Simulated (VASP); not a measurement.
# Lu (Fm-3m) in VASP: further runs, part 2 of 2

VASP 6.6.1. The steps go on from the part before.

**5. Single point, PBE**

This run uses another cell than the first one, of 28.94 Å³/atom.

Input file INCAR:

```
PREC     = Accurate       # precision mode
ENCUT    = 520            # plane-wave cutoff, eV
EDIFF    = 1E-6           # SCF threshold, eV
ISMEAR   = -1             # smearing method
SIGMA    = 0.05           # smearing width, eV
LREAL    = False          # projectors in reciprocal space
LASPH    = True           # aspherical terms in the spheres
NELM     = 100            # most SCF steps
ALGO     = Normal         # electronic algorithm
ISIF     = 2              # what is computed and relaxed
LWAVE    = False          # write WAVECAR
LCHARG   = True           # write CHGCAR
GGA      = PE             # functional
LELF     = True           # ELF
LVHAR    = True         
NBANDS   = 18             # bands
```

Input file KPOINTS:

```
Automatic mesh
0
Gamma
  15 15 15
```

Input file POSCAR:

```
Lu
1.0
    0.0000000000      2.4368963300      2.4368963300
    2.4368963300      0.0000000000      2.4368963300
    2.4368963300      2.4368963300      0.0000000000
Lu
1
Direct
    0.0000000000      0.0000000000      0.0000000000
```

Potentials or basis: VASP PAW PBE potentials, release 64 (Lu).

Run with:

```sh
$ cat potpaw_PBE.64/Lu/POTCAR > POTCAR
$ mpirun -np 1 vasp_std > vasp.out
```

OUTCAR:

```text
PREC = Accurate
   ENCUT = 520
   EDIFF = 1E-6
   ISMEAR = -1
   LREAL = False
   LASPH = True
   NELM = 100
   ISIF = 2
   GGA = PE

 ion  position               nearest neighbor table
   1  0.000  0.000  0.000-

  LATTYP: Found a face centered cubic cell.
 ALAT       =     4.8737926600

  Lattice vectors:

 A1 = (   0.0000000000,   2.4368963300,   2.4368963300)
 A2 = (   2.4368963300,   0.0000000000,   2.4368963300)
 A3 = (   2.4368963300,   2.4368963300,   0.0000000000)

Analysis of symmetry for initial positions (statically):
=====================================================================
 Subroutine PRICEL returns:
 Original cell was already a primitive cell.

 Routine SETGRP: Setting up the symmetry group for a
 face centered cubic supercell.

 Subroutine GETGRP returns: Found 48 space group operations
 (whereof 48 operations were pure point group operations)
 out of a pool of 48 trial point group operations.

The static configuration has the point symmetry O_h .

Analysis of symmetry for dynamics (positions and initial velocities):
=====================================================================
 Subroutine PRICEL returns:
 Original cell was already a primitive cell.

 Routine SETGRP: Setting up the symmetry group for a
 face centered cubic supercell.

 Subroutine GETGRP returns: Found 48 space group operations
 (whereof 48 operations were pure point group operations)
 out of a pool of 48 trial point group operations.

The dynamic configuration has the point symmetry O_h .

 Subroutine INISYM returns: Found 48 space group operations
 (whereof 48 operations are pure point group operations),
 and found     1 'primitive' translations

[... 103 lines left out ...]
   NELECT =      25.0000    total number of electrons
   NUPDOWN=      -1.0000    fix difference up-down
   EMIN   =  10.00;   EMAX   =-10.00  energy-range for DOS
   EFERMI =   0.00;   METHOD = LEGACY
   ISMEAR =    -1;   SIGMA  =   0.05  broadening in eV -4-tet -1-fermi 0-gaus
   EFERMI_NEDOS =   21; number of points for ismear=-14 and -15
   IALGO  =     38    algorithm
   IMIX   =      4    mixing-type and parameters
     AMIX     =   0.40;   BMIX     =  1.00
     AMIX_MAG =   1.60;   BMIX_MAG =  1.00
  volume/ion in A,a.u.               =      28.94       195.32
  Fermi-wavevector in a.u.,A,eV,Ry     =   1.559102  2.946275 33.073017  2.430798
  Thomas-Fermi vector in A             =   2.662509
   LORBIT       =      0    0 simple, 1 ext, 2 COOP (PROOUT), +10 PAW based schemes
   GGA     = PE    functional components
   LHFCALC =     F    Hartree Fock is set to
   AEXX    =    0.0000 exact exchange contribution
   IVDW    =     0    specifies the selected vdW correction
   LEPSILON=     F    determine dielectric tensor
   LRPA    =     F    only Hartree local field effects (RPA)
 non-spin polarized calculation
  energy-cutoff  :      520.00
  volume of cell :       28.94
 maximum number of plane-waves:       797
 NGX is ok and might be reduce to    28
   NGX = 13   NGY = 13   NGZ = 13

 number of electron      25.0000004 magnetization

 Free energy of the ion-electron system (eV)
  ---------------------------------------------------
  ext. energy  EPLUGINS =         0.00000000
  ---------------------------------------------------
  free energy    TOTEN  =        -4.48473054 eV

  energy without entropy =       -4.47190048  energy(sigma->0) =       -4.47831551

 E-fermi :   2.3004     XC(G=0): -10.6922

 val. band max:        2.2686355665   @ k =  -0.4667   0.2667   0.1333
 cond. band min:       2.3022743334   @ k =   0.3333   0.2667   0.0000
 fundamental gap:      0.0336387669
 Fermi energy:         2.3004297089

 k-point     1 :       0.0000    0.0000    0.0000
  band No.  band energies     occupation
      1     -53.9090      2.00000
      2     -24.3295      2.00000
      3     -24.3295      2.00000
      4     -24.3295      2.00000
      5      -3.7903      2.00000
      6      -2.7190      2.00000
[... 481 lines left out ...]
      5      -2.7305      2.00000
      6      -2.6974      2.00000
[... 10 lines left out ...]
     17       7.3195      0.00000
     18      14.4421      0.00000

 [... further k-points ...]

------------------------ aborting loop because EDIFF is reached ----------------------------------------

  FORCE on cell =-STRESS in cart. coord.  units (eV):
  Direction    XX          YY          ZZ          XY          YZ          ZX
  --------------------------------------------------------------------------------------
  -------------------------------------------------------------------------------------
  Total        0.0306113      0.0306113      0.0306113      0.0000000     -0.0000000     -0.0000000
  in kB        1.6945365      1.6945365      1.6945365      0.0000000     -0.0000000     -0.0000000
  external PRESSURE =       1.6945365 kB  Pullay stress =       0.0000000 kB

 VOLUME and BASIS-vectors are now :
 -----------------------------------------------------------------------------
  energy-cutoff  :      520.00
  volume of cell :       28.94
      direct lattice vectors                 reciprocal lattice vectors
     0.000000000  2.436896330  2.436896330    -0.205179020  0.205179020  0.205179020
     2.436896330  0.000000000  2.436896330     0.205179020 -0.205179020  0.205179020
     2.436896330  2.436896330  0.000000000     0.205179020  0.205179020 -0.205179020

 POSITION                                       TOTAL-FORCE (eV/Angst)
 -----------------------------------------------------------------------------------
      0.00000      0.00000      0.00000         0.000000      0.000000      0.000000
 -----------------------------------------------------------------------------------
    total drift:                               -0.000000     -0.000000     -0.000000

  FREE ENERGIE OF THE ION-ELECTRON SYSTEM (eV)
  ---------------------------------------------------
  free  energy   TOTEN  =        -4.4847305417 eV

  energy  without entropy=       -4.4719004846  energy(sigma->0) =       -4.47831551
```

stdout:

```text
POSCAR found type information on POSCAR Lu
 POSCAR found :  1 types and       1 ions
 scaLAPACK will be used
 LDA part: xc-table for (Slater+PW92), standard interpolation
 POSCAR, INCAR and KPOINTS ok, starting setup
 FFT: planning ... GRIDC
 FFT: planning ... GRID_SOFT
 FFT: planning ... GRID
 WAVECAR not read
 entering main loop
```

Run time: 39 s. Hardware: 1 thread of AMD EPYC 9R45 (Zen 5), shared host; peak memory 0.18 GiB.

What came out:

```yaml
Free_energy: -4.4847 eV
Pressure: 0.2 GPa
Band_gap_on_the_k_mesh: zero (an odd number of electrons rules out a gap without spin polarisation)
```

Caveat: spin-orbit coupling is left out, which moves the levels of the heavy elements.

**6. Overview**

```tsv
cell	gap on the mesh (eV)	pressure (GPa)
a = 3.400 Å, angles 60.0°, 1 atom	none	2.0
a = 3.423 Å, angles 60.0°, 1 atom	none	1.1
a = 3.446 Å, angles 60.0°, 1 atom	none	0.2
```

Alike in all rows: task single point; level PBE; potentials or basis VASP PAW PBE potentials, release 64 (Lu); no spin polarisation; k mesh 15 × 15 × 15; cutoff (eV) 520; smearing fermi-dirac 0.05 eV.

Caveats: spin-orbit coupling is left out, which moves the levels of the heavy elements.

Total energies depend on the potentials used, so only differences within one code and one set of settings carry meaning.

The gap in the log of VASP goes by the Fermi energy; the results here count the filled bands.